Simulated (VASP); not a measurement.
# H2 in VASP: single point with PBEsol

Aim: the single point of H2 with PBEsol.

All numbers are computed with VASP 6.6.1; they aren't measurements. Logs are shortened: lines on timing, memory, paths and dates and some standing lists are left out, and cuts for length are marked.

### Step 1. The cell of the first run

The cell holds a molecule in a box, 2 atoms: a = 9.000 Å, b = 9.500 Å, c = 10.000 Å, α = 90.00°, β = 90.00°, γ = 90.00°.

### Step 2. Single point, PBEsol

Input file INCAR:

```
SYSTEM = H
PREC     = Accurate       ! precision mode
ENCUT    = 400            ! plane-wave cutoff, eV
EDIFF    = 1E-6           ! SCF threshold, eV
ISMEAR   = 1              ! smearing method
SIGMA    = 0.02           ! smearing width, eV
LREAL    = .FALSE.        ! projectors in reciprocal space
LASPH    = .TRUE.         ! aspherical terms in the spheres
NELM     = 120            ! most SCF steps
ALGO     = Normal         ! electronic algorithm
ISIF     = 2              ! what is computed and relaxed
LWAVE    = .FALSE.        ! write WAVECAR
LCHARG   = .TRUE.         ! write CHGCAR
GGA      = PS             ! functional
LELF     = .TRUE.         ! ELF
LVHAR    = .TRUE.       
NBANDS   = 8              ! bands
GGA_COMPAT= .FALSE.      
NELMDL   = -8
```

Input file KPOINTS:

```
Automatic mesh
0
G
  1 1 1
  0 0 0
```

Input file POSCAR:

```
H
1.0
    9.0000000000      0.0000000000      0.0000000000
    0.0000000000      9.5000000000      0.0000000000
    0.0000000000      0.0000000000     10.0000000000
H
2
Direct
    0.5000000000      0.5000000000      0.4620895456
    0.5000000000      0.5000000000      0.5379104544
```

Potentials or basis: VASP PAW PBE potentials, release 64 (H).

Command:

```console
$ cat potpaw_PBE.64/H/POTCAR > POTCAR
$ mpirun -np 1 vasp_gam > vasp.out
```

OUTCAR:

```text
SYSTEM = H
   PREC = Accurate
   ENCUT = 400
   EDIFF = 1E-6
   ISMEAR = 1
   LREAL = .FALSE.
   LASPH = .TRUE.
   NELM = 120
   ISIF = 2
   GGA = PS
   NELMDL = -8

 ion  position               nearest neighbor table
   1  0.500  0.500  0.462-   2 0.76
   2  0.500  0.500  0.538-   1 0.76

  LATTYP: Found a simple orthorhombic cell.
 ALAT       =     9.0000000000
 B/A-ratio  =     1.0555555556
 C/A-ratio  =     1.1111111111

  Lattice vectors:

 A1 = (   9.0000000000,   0.0000000000,   0.0000000000)
 A2 = (   0.0000000000,   9.5000000000,   0.0000000000)
 A3 = (   0.0000000000,   0.0000000000,  10.0000000000)

Analysis of symmetry for initial positions (statically):
=====================================================================
 Subroutine PRICEL returns:
 Original cell was already a primitive cell.

 Routine SETGRP: Setting up the symmetry group for a
 simple orthorhombic supercell.

 Subroutine GETGRP returns: Found  8 space group operations
 (whereof  8 operations were pure point group operations)
 out of a pool of  8 trial point group operations.

The static configuration has the point symmetry D_2h.

Analysis of symmetry for dynamics (positions and initial velocities):
=====================================================================
 Subroutine PRICEL returns:
 Original cell was already a primitive cell.

 Routine SETGRP: Setting up the symmetry group for a
 simple orthorhombic supercell.

 Subroutine GETGRP returns: Found  8 space group operations
 (whereof  8 operations were pure point group operations)
 out of a pool of  8 trial point group operations.

The dynamic configuration has the point symmetry D_2h.

 Subroutine INISYM returns: Found  8 space group operations
 (whereof  8 operations are pure point group operations),
 and found     1 'primitive' translations

----------------------------------------------------------------------------------------

                                     Primitive cell

  volume of cell :     855.0000

  direct lattice vectors                    reciprocal lattice vectors
     9.000000000  0.000000000  0.000000000     0.111111111  0.000000000  0.000000000
     0.000000000  9.500000000  0.000000000     0.000000000  0.105263158  0.000000000
     0.000000000  0.000000000 10.000000000     0.000000000  0.000000000  0.100000000

  length of vectors
     9.000000000  9.500000000 10.000000000     0.111111111  0.105263158  0.100000000

  position of ions in fractional coordinates (direct lattice)
     0.500000000  0.500000000  0.462089546
     0.500000000  0.500000000  0.537910454

  ion indices of the primitive-cell ions
   primitive index   ion index
                 1           1
                 2           2

----------------------------------------------------------------------------------------

 KPOINTS: Automatic mesh

Automatic generation of k-mesh.
 Grid dimensions read from file:
 generate k-points for:    1    1    1

 Generating k-lattice:

  Cartesian coordinates                     Fractional coordinates (reciprocal lattice)
     0.111111111  0.000000000  0.000000000     1.000000000  0.000000000  0.000000000
     0.000000000  0.105263158  0.000000000     0.000000000  1.000000000  0.000000000
     0.000000000  0.000000000  0.100000000     0.000000000  0.000000000  1.000000000

  Length of vectors
     0.111111111  0.105263158  0.100000000

  Shift w.r.t. Gamma in fractional coordinates (k-lattice)
     0.000000000  0.000000000  0.000000000

 Subroutine IBZKPT returns following result:
 ===========================================

 Found      1 irreducible k-points:

 Following reciprocal coordinates:
            Coordinates               Weight
  0.000000  0.000000  0.000000      1.000000
   k-points           NKPTS =      1   k-points in BZ     NKDIM =      1   number of bands    NBANDS=      8
   number of dos      NEDOS =    301   number of ions     NIONS =      2
   total plane-waves  NPLWV = 268800
   dimension x,y,z NGX =    60 NGY =   64 NGZ =   70
   dimension x,y,z NGXF=   120 NGYF=  128 NGZF=  140
   ions per type =               2
   NGX,Y,Z   is equivalent  to a cutoff of  11.08, 11.20, 11.64 a.u.
   NGXF,Y,Z  is equivalent  to a cutoff of  22.17, 22.40, 23.27 a.u.
 SYSTEM =  H
   PREC   = accura    normal or accurate (medium, high low for compatibility)
   ISTART =      0    job   : 0-new  1-cont  2-samecut
   ICHARG =      2    charge: 1-file 2-atom 10-const
   ISPIN  =      1    spin polarized calculation?
   LNONCOLLINEAR =      F non collinear calculations
   LSORBIT =      F    spin-orbit coupling
   LASPH  =      T    aspherical Exc in radial PAW
   ENCUT  =  400.0 eV  29.40 Ry    5.42 a.u.  14.68 15.49 16.31*2*pi/ulx,y,z
   NELM   =    120;   NELMIN=  2; NELMDL= -8     # of ELM steps
   EDIFF  = 0.1E-05   stopping-criterion for ELM
   LREAL  =      F    real-space projection
   EDIFFG = 0.1E-04   stopping-criterion for IOM
   NSW    =      0    number of steps for IOM
   IBRION =     -1    ionic relax: 0-MD 1-quasi-New 2-CG
   NFREE  =      0    steps in history (QN), initial steepest desc. (CG)
   ISIF   =      2    stress and relaxation
   ISYM   =      2    0-nonsym 1-usesym 2-fastsym
   POTIM  = 0.5000    time-step for ionic-motion
   TEBEG  =    0.0;   TEEND  =   0.0 temperature during run
   PSTRESS=    0.0 pullay stress
   NELECT =       2.0000    total number of electrons
   NUPDOWN=      -1.0000    fix difference up-down
   EMIN   =  10.00;   EMAX   =-10.00  energy-range for DOS
   EFERMI =   0.00;   METHOD = LEGACY
   ISMEAR =     1;   SIGMA  =   0.02  broadening in eV -4-tet -1-fermi 0-gaus
   EFERMI_NEDOS =   21; number of points for ismear=-14 and -15
   IALGO  =     38    algorithm
   IMIX   =      4    mixing-type and parameters
     AMIX     =   0.40;   BMIX     =  1.00
     AMIX_MAG =   1.60;   BMIX_MAG =  1.00
  volume/ion in A,a.u.               =     427.50      2884.91
  Fermi-wavevector in a.u.,A,eV,Ry     =   0.217318  0.410672  0.642565  0.047227
  Thomas-Fermi vector in A             =   0.994036
   LORBIT       =      0    0 simple, 1 ext, 2 COOP (PROOUT), +10 PAW based schemes
   GGA     = PS    functional components
   LHFCALC =     F    Hartree Fock is set to
   AEXX    =    0.0000 exact exchange contribution
   IVDW    =     0    specifies the selected vdW correction
   LEPSILON=     F    determine dielectric tensor
   LRPA    =     F    only Hartree local field effects (RPA)
 non-spin polarized calculation
 Methfessel and Paxton  Order N= 1 SIGMA  =   0.02
  energy-cutoff  :      400.00
  volume of cell :      855.00
 maximum number of plane-waves:      7758
 NGX is ok and might be reduce to    60
   NGX = 29   NGY = 31   NGZ = 33

 number of electron       1.9999998 magnetization

 Free energy of the ion-electron system (eV)
  ---------------------------------------------------
  ext. energy  EPLUGINS =         0.00000000
  ---------------------------------------------------
  free energy    TOTEN  =        -6.50238941 eV

  energy without entropy =       -6.50354899  energy(sigma->0) =       -6.50277594

 E-fermi : -10.0844     XC(G=0):  -0.4284

 val. band max:      -10.1012011850   @ k =   0.0000   0.0000   0.0000
 cond. band min:      -0.1690239378   @ k =   0.0000   0.0000   0.0000
 fundamental gap:      9.9321772472
 Fermi energy:       -10.0843635407

 k-point     1 :       0.0000    0.0000    0.0000
  band No.  band energies     occupation
      1     -10.1012      2.00000
      2      -0.1690      0.00000
      3       0.4244      0.00000
      4       1.0747      0.00000
      5       1.2075      0.00000
      6       1.3626      0.00000
      7       1.5294      0.00000
      8       1.7251      0.00000

------------------------ aborting loop because EDIFF is reached ----------------------------------------

  FORCE on cell =-STRESS in cart. coord.  units (eV):
  Direction    XX          YY          ZZ          XY          YZ          ZX
  --------------------------------------------------------------------------------------
  -------------------------------------------------------------------------------------
  Total       -0.1132086     -0.1107631     -0.1221022      0.0000000      0.0000000      0.0000000
  in kB       -0.2121406     -0.2075581     -0.2288063      0.0000000      0.0000000      0.0000000
  external PRESSURE =      -0.2161684 kB  Pullay stress =       0.0000000 kB

 VOLUME and BASIS-vectors are now :
 -----------------------------------------------------------------------------
  energy-cutoff  :      400.00
  volume of cell :      855.00
      direct lattice vectors                 reciprocal lattice vectors
     9.000000000  0.000000000  0.000000000     0.111111111  0.000000000  0.000000000
     0.000000000  9.500000000  0.000000000     0.000000000  0.105263158  0.000000000
     0.000000000  0.000000000 10.000000000     0.000000000  0.000000000  0.100000000

 POSITION                                       TOTAL-FORCE (eV/Angst)
 -----------------------------------------------------------------------------------
      4.50000      4.75000      4.62090         0.000000      0.000000     -0.030539
      4.50000      4.75000      5.37910         0.000000     -0.000000      0.030539
 -----------------------------------------------------------------------------------
    total drift:                                0.000000      0.000000      0.000000

  FREE ENERGIE OF THE ION-ELECTRON SYSTEM (eV)
  ---------------------------------------------------
  free  energy   TOTEN  =        -6.5023894139 eV

  energy  without entropy=       -6.5035489949  energy(sigma->0) =       -6.50277594
```

It took 60 s on 1 thread of Intel Xeon 8259CL, shared host; peak memory 0.51 GiB.

Results:

```
Free energy                     : -6.5024 eV
Largest force                   : 0.031 eV/Å
Gap between the frontier levels : 9.93 eV
```

Forces in eV/Å, atoms in the order of the input:
```
H    0.000  0.000 -0.031
H    0.000  0.000  0.031
```

Levels at points of the mesh, in eV from the valence-band top:
```csv
k point,band 1,band 2,band 3,band 4,band 5,band 6
"(0.00, 0.00, 0.00)",0.00,9.93,10.53,11.18,11.31,11.46
```

Caveat: the PAW data sets were made with another functional, which shifts forces and pressure a little.
